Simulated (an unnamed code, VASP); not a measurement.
## Two plane-wave programs on Sc3Ga2As

INCAR

```
PREC     = Accurate       # precision mode
ENCUT    = 520            # plane-wave cutoff, eV
EDIFF    = 1E-6           # SCF threshold, eV
ISMEAR   = 0              # smearing method
SIGMA    = 0.1            # smearing width, eV
LREAL    = False          # projectors in reciprocal space
LASPH    = True           # aspherical terms in the spheres
NELM     = 150            # most SCF steps
ALGO     = Normal         # electronic algorithm
ISIF     = 2              # what is computed and relaxed
LWAVE    = False          # write WAVECAR
LCHARG   = False          # write CHGCAR
ISPIN    = 2              # spin polarisation
MAGMOM   = 1 1 1 0 0 0    # initial moments
LORBIT   = 11             # projections on sites
LMAXMIX  = 4              # l up to which the mixer works
GGA      = PE             # functional
NBANDS   = 45             # bands
```

KPOINTS

```
Automatic mesh
0
Gamma
  6 6 2
```

Contents of POSCAR:

```
Sc3Ga2As
1.0
    4.5124229644      0.0000000000      0.0000000000
   -2.2562114822      3.9078729198      0.0000000000
    0.0000000000      0.0000000000     10.9752229411
Sc Ga As
3 2 1
Direct
    0.0000000000      0.0000000000      0.7291147578
    0.0000000000      0.0000000000      0.2708852422
    0.0000000000      0.0000000000      0.0000000000
    0.3333333333      0.6666666667      0.5000000000
    0.6666666667      0.3333333333      0.5000000000
    0.0000000000      0.0000000000      0.5000000000
```

Input for the unnamed code:

```yaml
crystal:
  lattice:
    - [4.5124229644, 0.0, 0.0]
    - [-2.2562114822, 3.9078729198, 0.0]
    - [0.0, 0.0, 10.9752229411]
  atoms:
    - { symbol: Sc, position: [0.0, 0.0, 0.7291147578], spin: 1.0 }
    - { symbol: Sc, position: [0.0, 0.0, 0.2708852422], spin: 1.0 }
    - { symbol: Sc, position: [0.0, 0.0, 0.0], spin: 1.0 }
    - { symbol: Ga, position: [0.3333333333, 0.6666666667, 0.5] }
    - { symbol: Ga, position: [0.6666666667, 0.3333333333, 0.5] }
    - { symbol: As, position: [0.0, 0.0, 0.5] }
basis:
  ecutwfc: 420
kpoints:
  mp_grid: { grid: [6, 6, 2] }
hamiltonian:
  xc: pbe
scf:
  occupations: { method: gaussian, width: 0.1 }
  lower_state_search: "off"
output:
  forces: true
  stress: true
  eigenvalues: true
  populations: true
magnetization:
  spin_polarized: true
```

Alike in both runs: task single point; functional PBE; k mesh 6 × 6 × 2; occupations gaussian, width 0.1 eV; collinear spin.

|  | VASP | unnamed code |
| --- | --- | --- |
| version | VASP 6.6.1 | unnamed code |
| potentials or method | VASP PAW PBE potentials, release 64 (Sc_sv, Ga_d, As) | scalar-relativistic, plane waves, PAW |
| plane-wave cutoff (eV) | 520 | 420 |
| valence electrons in the cell | 64 | 74 |

```csv
,VASP,unnamed code,unnamed code less VASP
gap on the k mesh at the Fermi level (eV),none,none,-
pressure (GPa),0.1,-0.1,-0.11
"traceless stress, the component that is largest in VASP (GPa)",0.09,0.08,-0.015
rms of the force components (eV/Å),0.004,0.006,+0.0020
net moment per atom (μB),0.11,0.11,+0.001
size of the moment on the site where the two differ most (μB),0.05,0.04,-0.010
```

Site moments also hang on the region over which each program counts them. Atom by atom the forces differ by 0.011 eV/Å (rms over components). A gap of «none» marks a metal or a gap that the smearing closes. VASP's potentials hold 64 valence electrons a cell and the unnamed code's 74, so a difference there can come from the potentials and not from the codes.

Run times:

- unnamed code: 45 s of wall time on 1 thread of an Intel Xeon at 2.7 GHz, started by `dft run input.yaml --threads 1 --pin off --max-ram 2560MiB --backend cpu --events-out ev --progress --plain --runs-dir out`.

Each time is that of a single run on a host shared with other jobs, which can slow it. A run may also have computed things that aren't shown. The unnamed code was a development build. These times show the scale of the cost.
